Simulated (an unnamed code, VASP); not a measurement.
# Two plane-wave programs on MgO2

```
CELL_PARAMETERS angstrom
4.99022 0.00000 0.00000
0.00000 4.99022 0.00000
0.00000 0.00000 4.99022
ATOMIC_POSITIONS crystal
Mg 0.00000 0.50000 0.50000
Mg 0.50000 0.50000 0.00000
Mg 0.50000 0.00000 0.50000
Mg 0.00000 0.00000 0.00000
O 0.41289 0.08711 0.91289
O 0.08711 0.91289 0.41289
O 0.91289 0.41289 0.08711
O 0.58711 0.58711 0.58711
O 0.41289 0.41289 0.41289
O 0.08711 0.58711 0.91289
O 0.91289 0.08711 0.58711
O 0.58711 0.91289 0.08711
```

Alike in both runs: functional r2SCAN; k mesh 6 × 6 × 6; occupations gaussian, width 0.02 eV; no spin polarisation.

The unnamed code relaxed the structure, and its values are those at the end. VASP's run is a single point on that final structure, the one shown.

```csv
,VASP,unnamed code
version,VASP 6.6.1,unnamed code
potentials or method,"VASP PAW PBE potentials, release 64 (Mg, O)","scalar-relativistic, plane waves, PAW"
plane-wave cutoff (eV),520,500
valence electrons in the cell,56,88
```

```csv
,VASP,unnamed code,unnamed code less VASP
gap on the k mesh at the Fermi level (eV),4.35,4.38,+0.033
least direct gap on the mesh (eV),4.45,4.48,+0.032
pressure (GPa),-11.4,-11.1,+0.34
rms of the force components (eV/Å),0.118,0.002,-0.1163
```

VASP's potentials were made for PBE, not for r2SCAN. The functional is the same, so the differences come from potentials, cutoffs and numerics. VASP's potentials hold 56 valence electrons a cell and the unnamed code's 88, so a difference there can come from the potentials and not from the codes. The unnamed code's warnings: stress scf threshold loose.

Cost of the runs:

|  | unnamed code | VASP |
| --- | --- | --- |
| wall time | 25 s | not given |
| run on | 4 threads | 1 core |
| processor | Intel Xeon at 2.7 GHz | Intel Xeon Platinum 8488C (Sapphire Rapids) |
| launch command | `dft run input.yaml --threads 4 --pin off --max-ram 10240MiB --backend cpu --events-out ev --progress --plain --runs-dir out` | `mpirun -np 1 vasp_std > vasp.out` |

Each time is that of a single run on a host shared with other jobs, which can slow it. The unnamed code's time covers its whole relaxation, of 4 steps. The unnamed code was a development build.
